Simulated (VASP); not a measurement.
# CdSnO2 (P4/mmm) in VASP: notebook

Runs on CdSnO2. Level: PBE. Tasks: single point, relaxation of cell and atoms.

Program: VASP 6.6.1. These are calculated values, not measurements. Logs are shortened: lines on timing, memory, paths and dates and some standing lists are left out, and cuts for length are marked.

### 1 The cell of the first run

It takes space group P4/mmm (No. 123, tetragonal). The conventional cell has a = 4.373 Å, b = 4.373 Å, c = 3.066 Å, α = 90.00°, β = 90.00°, γ = 90.00°. Cd (site symmetry 4/mmm) has 8 O at 2.67 Å and 2 Cd at 3.07 Å and 8 Sn at 3.45 Å within 3.5 Å. Sn (site symmetry 4/mmm) has 4 O at 2.19 Å within 2.9 Å. O (site symmetry mmm) has 2 Sn at 2.19 Å and 4 Cd at 2.67 Å within 2.9 Å.

### 2 Single point, PBE

The input, INCAR:

```
SYSTEM = CdSnO2
ALGO     = Normal         ! electronic algorithm
EDIFF    = 1E-7           ! SCF threshold, eV
ENCUT    = 520            ! plane-wave cutoff, eV
GGA      = PE             ! functional
ISIF     = 2              ! what is computed and relaxed
ISMEAR   = 0              ! smearing method
LASPH    = .TRUE.         ! aspherical terms in the spheres
LCHARG   = .FALSE.        ! write CHGCAR
LREAL    = .FALSE.        ! projectors in reciprocal space
LWAVE    = .FALSE.        ! write WAVECAR
NBANDS   = 27             ! bands
NELM     = 100            ! most SCF steps
PREC     = Accurate       ! precision mode
SIGMA    = 0.1            ! smearing width, eV
```

The input, KPOINTS:

```
k-points
0
G
  10 10 16
  0 0 0
```

The input, POSCAR:

```
CdSnO2
1.0
    4.3732987787      0.0000000000      0.0000000000
    0.0000000000      4.3732987787      0.0000000000
    0.0000000000      0.0000000000      3.0655775398
Cd Sn O
1 1 2
Direct
    0.5000000000      0.5000000000      0.5000000000
    0.0000000000      0.0000000000      0.0000000000
    0.5000000000      0.0000000000      0.0000000000
    0.0000000000      0.5000000000      0.0000000000
```

Potentials or basis: VASP PAW PBE potentials, release 64 (Cd, Sn_d, O).

On the command line:

```
$ cat potpaw_PBE.64/Cd/POTCAR potpaw_PBE.64/Sn_d/POTCAR potpaw_PBE.64/O/POTCAR > POTCAR
$ mpirun -np 1 vasp_std > vasp.out
```

OUTCAR:

```text
SYSTEM = CdSnO2
   EDIFF = 1E-7
   ENCUT = 520
   GGA = PE
   ISIF = 2
   ISMEAR = 0
   LASPH = .TRUE.
   LREAL = .FALSE.
   NELM = 100
   PREC = Accurate

 ion  position               nearest neighbor table
   1  0.500  0.500  0.500-   3 2.67   4 2.67   3 2.67   4 2.67   3 2.67   3 2.67   4 2.67   4 2.67
                             2 3.45   2 3.45   2 3.45   2 3.45   2 3.45   2 3.45   2 3.45   2 3.45
   2  0.000  0.000  0.000-   3 2.19   4 2.19   4 2.19   3 2.19   1 3.45   1 3.45   1 3.45   1 3.45
                             1 3.45   1 3.45   1 3.45   1 3.45
   3  0.500  0.000  0.000-   2 2.19   2 2.19   1 2.67   1 2.67   1 2.67   1 2.67
   4  0.000  0.500  0.000-   2 2.19   2 2.19   1 2.67   1 2.67   1 2.67   1 2.67

  LATTYP: Found a simple tetragonal cell.
 ALAT       =     4.3732987787
 C/A-ratio  =     0.7009760126

  Lattice vectors:

 A1 = (   4.3732987787,   0.0000000000,   0.0000000000)
 A2 = (   0.0000000000,   4.3732987787,   0.0000000000)
 A3 = (   0.0000000000,   0.0000000000,   3.0655775398)

Analysis of symmetry for initial positions (statically):
=====================================================================
 Subroutine PRICEL returns:
 Original cell was already a primitive cell.

 Routine SETGRP: Setting up the symmetry group for a
 simple tetragonal supercell.

 Subroutine GETGRP returns: Found 16 space group operations
 (whereof 16 operations were pure point group operations)
 out of a pool of 16 trial point group operations.

The static configuration has the point symmetry D_4h.

Analysis of symmetry for dynamics (positions and initial velocities):
=====================================================================
 Subroutine PRICEL returns:
 Original cell was already a primitive cell.

 Routine SETGRP: Setting up the symmetry group for a
 simple tetragonal supercell.

 Subroutine GETGRP returns: Found 16 space group operations
 (whereof 16 operations were pure point group operations)
 out of a pool of 16 trial point group operations.

The dynamic configuration has the point symmetry D_4h.

 Subroutine INISYM returns: Found 16 space group operations
 (whereof 16 operations are pure point group operations),
 and found     1 'primitive' translations

----------------------------------------------------------------------------------------

                                     Primitive cell

  volume of cell :      58.6314

  direct lattice vectors                    reciprocal lattice vectors
     4.373298779  0.000000000  0.000000000     0.228660343  0.000000000  0.000000000
     0.000000000  4.373298779  0.000000000     0.000000000  0.228660343  0.000000000
     0.000000000  0.000000000  3.065577540     0.000000000  0.000000000  0.326202807

  length of vectors
     4.373298779  4.373298779  3.065577540     0.228660343  0.228660343  0.326202807

  position of ions in fractional coordinates (direct lattice)
     0.500000000  0.500000000  0.500000000
     0.000000000  0.000000000  0.000000000
     0.500000000  0.000000000  0.000000000
     0.000000000  0.500000000  0.000000000

  ion indices of the primitive-cell ions
   primitive index   ion index
                 1           1
                 2           2
                 3           3
                 4           4

----------------------------------------------------------------------------------------

 KPOINTS: k-points

Automatic generation of k-mesh.
 Grid dimensions read from file:
 generate k-points for:   10   10   16

 Generating k-lattice:

  Cartesian coordinates                     Fractional coordinates (reciprocal lattice)
     0.022866034  0.000000000  0.000000000     0.100000000  0.000000000  0.000000000
     0.000000000  0.022866034  0.000000000     0.000000000  0.100000000  0.000000000
     0.000000000  0.000000000  0.020387675     0.000000000  0.000000000  0.062500000

  Length of vectors
     0.022866034  0.022866034  0.020387675

  Shift w.r.t. Gamma in fractional coordinates (k-lattice)
     0.000000000  0.000000000  0.000000000

 Subroutine IBZKPT returns following result:
 ===========================================

 Found    189 irreducible k-points:

 Following reciprocal coordinates:
            Coordinates               Weight
  0.000000  0.000000  0.000000      1.000000
  0.100000  0.000000  0.000000      4.000000
  0.200000  0.000000  0.000000      4.000000
  0.300000  0.000000  0.000000      4.000000
  0.400000  0.000000  0.000000      4.000000
  0.500000  0.000000  0.000000      2.000000
[... 16 lines left out ...]
  0.100000  0.000000  0.062500      8.000000
  0.200000  0.000000  0.062500      8.000000
 [... further k-points ...]
   k-points           NKPTS =    189   k-points in BZ     NKDIM =    189   number of bands    NBANDS=     27
   number of dos      NEDOS =    301   number of ions     NIONS =      4
   total plane-waves  NPLWV =  31104
   dimension x,y,z NGX =    36 NGY =   36 NGZ =   24
   dimension x,y,z NGXF=    72 NGYF=   72 NGZF=   48
   ions per type =               1   1   2
   NGX,Y,Z   is equivalent  to a cutoff of  13.68, 13.68, 13.02 a.u.
   NGXF,Y,Z  is equivalent  to a cutoff of  27.37, 27.37, 26.03 a.u.
 SYSTEM =  CdSnO2
   PREC   = accura    normal or accurate (medium, high low for compatibility)
   ISTART =      0    job   : 0-new  1-cont  2-samecut
   ICHARG =      2    charge: 1-file 2-atom 10-const
   ISPIN  =      1    spin polarized calculation?
   LNONCOLLINEAR =      F non collinear calculations
   LSORBIT =      F    spin-orbit coupling
   LASPH  =      T    aspherical Exc in radial PAW
   ENCUT  =  520.0 eV  38.22 Ry    6.18 a.u.   8.13  8.13  5.70*2*pi/ulx,y,z
   NELM   =    100;   NELMIN=  2; NELMDL= -5     # of ELM steps
   EDIFF  = 0.1E-06   stopping-criterion for ELM
   LREAL  =      F    real-space projection
   EDIFFG = 0.1E-05   stopping-criterion for IOM
   NSW    =      0    number of steps for IOM
   IBRION =     -1    ionic relax: 0-MD 1-quasi-New 2-CG
   NFREE  =      0    steps in history (QN), initial steepest desc. (CG)
   ISIF   =      2    stress and relaxation
   ISYM   =      2    0-nonsym 1-usesym 2-fastsym
   POTIM  = 0.5000    time-step for ionic-motion
   TEBEG  =    0.0;   TEEND  =   0.0 temperature during run
   PSTRESS=    0.0 pullay stress
   NELECT =      38.0000    total number of electrons
   NUPDOWN=      -1.0000    fix difference up-down
   EMIN   =  10.00;   EMAX   =-10.00  energy-range for DOS
   EFERMI =   0.00;   METHOD = LEGACY
   ISMEAR =     0;   SIGMA  =   0.10  broadening in eV -4-tet -1-fermi 0-gaus
   EFERMI_NEDOS =   21; number of points for ismear=-14 and -15
   IALGO  =     38    algorithm
   IMIX   =      4    mixing-type and parameters
     AMIX     =   0.40;   BMIX     =  1.00
     AMIX_MAG =   1.60;   BMIX_MAG =  1.00
  volume/ion in A,a.u.               =      14.66        98.92
  Fermi-wavevector in a.u.,A,eV,Ry     =   1.416748  2.677265 27.309258  2.007174
  Thomas-Fermi vector in A             =   2.538050
   LORBIT       =      0    0 simple, 1 ext, 2 COOP (PROOUT), +10 PAW based schemes
   GGA     = PE    functional components
   LHFCALC =     F    Hartree Fock is set to
   AEXX    =    0.0000 exact exchange contribution
   IVDW    =     0    specifies the selected vdW correction
   LEPSILON=     F    determine dielectric tensor
   LRPA    =     F    only Hartree local field effects (RPA)
 non-spin polarized calculation
 Gauss-broadening in eV      SIGMA  =   0.10
  energy-cutoff  :      520.00
  volume of cell :       58.63
 maximum number of plane-waves:      1612
 NGX is ok and might be reduce to    36

 number of electron      37.9999993 magnetization

 Free energy of the ion-electron system (eV)
  ---------------------------------------------------
  ext. energy  EPLUGINS =         0.00000000
  ---------------------------------------------------
  free energy    TOTEN  =       -17.57015724 eV

  energy without entropy =      -17.56738831  energy(sigma->0) =      -17.56877277

 E-fermi :   5.7291     XC(G=0): -11.2391

 val. band max:        5.6775017351   @ k =   0.5000   0.2000   0.1875
 cond. band min:       5.7328476729   @ k =   0.5000   0.4000   0.2500
 fundamental gap:      0.0553459378
 Fermi energy:         5.7290819190

 k-point     1 :       0.0000    0.0000    0.0000
  band No.  band energies     occupation
      1     -15.8271      2.00000
      2     -15.6424      2.00000
      3     -15.3149      2.00000
      4     -15.2172      2.00000
      5     -15.2172      2.00000
      6     -12.9317      2.00000
[... 19 lines left out ...]
     26      16.7906      0.00000
     27      16.7906      0.00000

 k-point     2 :       0.1000    0.0000    0.0000
  band No.  band energies     occupation
      1     -15.8122      2.00000
      2     -15.6335      2.00000
      3     -15.3157      2.00000
      4     -15.2178      2.00000
      5     -15.2172      2.00000
      6     -12.9134      2.00000
[... 19 lines left out ...]
     26      16.6879      0.00000
     27      17.3683      0.00000

 k-point     3 :       0.2000    0.0000    0.0000
  band No.  band energies     occupation
      1     -15.7792      2.00000
      2     -15.6022      2.00000
      3     -15.3179      2.00000
      4     -15.2194      2.00000
      5     -15.2171      2.00000
      6     -12.8572      2.00000
[... 19 lines left out ...]
     26      16.7965      0.00000
     27      17.8782      0.00000

 k-point     4 :       0.3000    0.0000    0.0000
  band No.  band energies     occupation
      1     -15.7515      2.00000
      2     -15.5468      2.00000
      3     -15.3205      2.00000
      4     -15.2213      2.00000
      5     -15.2170      2.00000
      6     -12.7627      2.00000
[... 19 lines left out ...]
     26      17.1042      0.00000
     27      18.3570      0.00000

 k-point     5 :       0.4000    0.0000    0.0000
  band No.  band energies     occupation
      1     -15.7373      2.00000
      2     -15.4905      2.00000
      3     -15.3227      2.00000
      4     -15.2228      2.00000
      5     -15.2170      2.00000
      6     -12.6380      2.00000
[... 19 lines left out ...]
     26      17.5337      0.00000
     27      18.4655      0.00000

 k-point     6 :       0.5000    0.0000    0.0000
  band No.  band energies     occupation
      1     -15.7332      2.00000
      2     -15.4667      2.00000
      3     -15.3235      2.00000
      4     -15.2234      2.00000
      5     -15.2169      2.00000
      6     -12.5552      2.00000
[... 444 lines left out ...]
      1     -15.4813      2.00000
      2     -15.4245      2.00000
      3     -15.3352      2.00000
      4     -15.2234      2.00000
      5     -15.2234      2.00000
      6     -12.4770      2.00000
[... 19 lines left out ...]
     26      17.3462      0.00000
     27      17.7946      0.00000

 k-point    22 :       0.0000    0.0000    0.0625
  band No.  band energies     occupation
      1     -15.8252      2.00000
      2     -15.6323      2.00000
      3     -15.3144      2.00000
      4     -15.2218      2.00000
      5     -15.2218      2.00000
      6     -12.9112      2.00000
[... 19 lines left out ...]
     26      16.7783      0.00000
     27      16.8546      0.00000

 k-point    23 :       0.1000    0.0000    0.0625
  band No.  band energies     occupation
      1     -15.8103      2.00000
      2     -15.6233      2.00000
      3     -15.3152      2.00000
      4     -15.2224      2.00000
      5     -15.2218      2.00000
      6     -12.8930      2.00000
[... 19 lines left out ...]
     26      17.0871      0.00000
     27      17.4727      0.00000

 k-point    24 :       0.2000    0.0000    0.0625
  band No.  band energies     occupation
      1     -15.7771      2.00000
      2     -15.5921      2.00000
      3     -15.3174      2.00000
      4     -15.2240      2.00000
      5     -15.2217      2.00000
      6     -12.8382      2.00000
[... 19 lines left out ...]
     26      17.1379      0.00000
     27      17.9543      0.00000

 [... further k-points ...]

------------------------ aborting loop because EDIFF is reached ----------------------------------------

  FORCE on cell =-STRESS in cart. coord.  units (eV):
  Direction    XX          YY          ZZ          XY          YZ          ZX
  --------------------------------------------------------------------------------------
  -------------------------------------------------------------------------------------
  Total        0.1906443      0.1906443      0.0777051      0.0000000      0.0000000      0.0000000
  in kB        5.2095924      5.2095924      2.1233896      0.0000000      0.0000000      0.0000000
  external PRESSURE =       4.1808582 kB  Pullay stress =       0.0000000 kB

 VOLUME and BASIS-vectors are now :
 -----------------------------------------------------------------------------
  energy-cutoff  :      520.00
  volume of cell :       58.63
      direct lattice vectors                 reciprocal lattice vectors
     4.373298779  0.000000000  0.000000000     0.228660343  0.000000000  0.000000000
     0.000000000  4.373298779  0.000000000     0.000000000  0.228660343  0.000000000
     0.000000000  0.000000000  3.065577540     0.000000000  0.000000000  0.326202807

 POSITION                                       TOTAL-FORCE (eV/Angst)
 -----------------------------------------------------------------------------------
      2.18665      2.18665      1.53279         0.000000      0.000000      0.000000
      0.00000      0.00000      0.00000         0.000000      0.000000      0.000000
      2.18665      0.00000      0.00000         0.000000      0.000000      0.000000
      0.00000      2.18665      0.00000         0.000000      0.000000      0.000000
 -----------------------------------------------------------------------------------
    total drift:                                0.000000      0.000000     -0.000000

  FREE ENERGIE OF THE ION-ELECTRON SYSTEM (eV)
  ---------------------------------------------------
  free  energy   TOTEN  =       -17.5701572370 eV

  energy  without entropy=      -17.5673883101  energy(sigma->0) =      -17.56877277
```

Wall time 5.4 min (1 thread of Intel Xeon Platinum 8259CL at 2.50GHz (Skylake/Cascade Lake), shared host); peak memory 0.41 GiB.

Results:

```yaml
Free_energy: -17.5702 eV
Pressure: 0.4 GPa
Band_gap_on_the_k_mesh: zero (bands 19 and 20 overlap by 2.59 eV)
```

Stress tensor (GPa, compression positive):
```
0.52 0.00 0.00
0.00 0.52 0.00
0.00 0.00 0.21
```

Caveat: spin-orbit coupling is left out, which moves the levels of the heavy elements.

### 3 Relaxation of cell and atoms, PBE

This run uses another cell than the first one, of 14.37 Å³/atom.

The input, INCAR:

```
PREC = Accurate
ENCUT = 600
EDIFF = 1E-7
ISMEAR = 0
SIGMA = 0.1
LREAL = False
LASPH = True
NELM = 100
ALGO = Normal
ISIF = 3
LWAVE = False
LCHARG = False
GGA = PE
IBRION = 2
NSW = 100
EDIFFG = -0.01
```

The input, KPOINTS:

```
regular mesh
0
Gamma
  10 10 16
```

The input, POSCAR:

```
CdSnO2
1.0
    4.6040922800      0.0000000000      0.0000000000
    0.0000000000      4.6040922800      0.0000000000
    0.0000000000      0.0000000000      2.7122839900
Cd Sn O
1 1 2
Direct
    0.5000000000      0.5000000000      0.5000000000
    0.0000000000      0.0000000000      0.0000000000
    0.5000000000      0.0000000000      0.0000000000
    0.0000000000      0.5000000000      0.0000000000
```

Potentials or basis: VASP PAW PBE potentials, release 64 (Cd, Sn_d, O).

On the command line:

```
$ cat potpaw_PBE.64/Cd/POTCAR potpaw_PBE.64/Sn_d/POTCAR potpaw_PBE.64/O/POTCAR > POTCAR
$ mpirun -np 1 vasp_std > vasp.out
```

Wall time 21 min (1 thread of Intel Xeon Platinum 8259CL at 2.50GHz (Skylake/Cascade Lake), shared host); peak memory 0.45 GiB.

It converged, with:

```yaml
Free_energy: -17.5730 eV
Relaxed_volume: 14.69 Å³/atom
Relaxed_cell: a = 4.378 Å, b = 4.378 Å, c = 3.066 Å, α = 90.00°, β = 90.00°, γ = 90.00°
Space_group_after_relaxing_to_0.1_Å: P4/mmm (No. 123)
Energy_gained_by_relaxing: 183.2 meV/atom
Ionic_steps: 7
Pressure_after_relaxing: 0.0 GPa
Band_gap_on_the_k_mesh: zero (bands 19 and 20 overlap by 2.59 eV)
```

The path:
```csv
step,energy change (eV),largest force (eV/Å),pressure (GPa),volume (Å³)
1,0.0000,0.0000,-0.61,57.49
2,-0.7039,0.0000,4.34,56.52
3,-0.7056,0.0000,3.98,56.57
4,-0.7285,0.0000,-1.44,59.45
5,-0.7315,0.0000,-0.15,58.70
6,-0.7326,0.0000,-0.03,58.75
7,-0.7326,0.0000,0.02,58.76
```

Final structure:
```
CELL_PARAMETERS angstrom
4.37780 0.00000 0.00000
0.00000 4.37780 0.00000
0.00000 0.00000 3.06610
ATOMIC_POSITIONS crystal
Cd 0.50000 0.50000 0.50000
Sn 0.00000 0.00000 0.00000
O 0.50000 0.00000 0.00000
O 0.00000 0.50000 0.00000
```

Levels at points of the mesh, in eV from the Fermi level:
| k point | band 17 | band 18 | band 19 | band 20 | band 21 | band 22 |
| --- | --- | --- | --- | --- | --- | --- |
| (0.00, 0.00, 0.00) | -3.30 | -2.57 | -1.87 | -1.40 | 5.86 | 5.86 |
| (0.50, 0.00, 0.00) | -2.06 | -2.00 | -0.31 | 0.91 | 5.06 | 5.64 |
| (0.50, 0.50, 0.00) | -1.83 | -1.83 | 1.19 | 1.52 | 1.52 | 2.61 |
| (0.00, 0.00, 0.50) | -2.40 | -2.40 | -1.76 | 0.66 | 2.63 | 3.96 |
| (0.50, 0.00, 0.50) | -4.07 | -2.55 | -0.40 | 2.07 | 2.28 | 4.22 |
| (0.50, 0.50, 0.50) | -2.55 | -2.22 | -1.87 | 0.56 | 4.09 | 5.78 |

Caveat: spin-orbit coupling is left out, which moves the levels of the heavy elements.

(Continued in part 2 of 2.)

The gap in the log of VASP goes by the Fermi energy; the results here count the filled bands.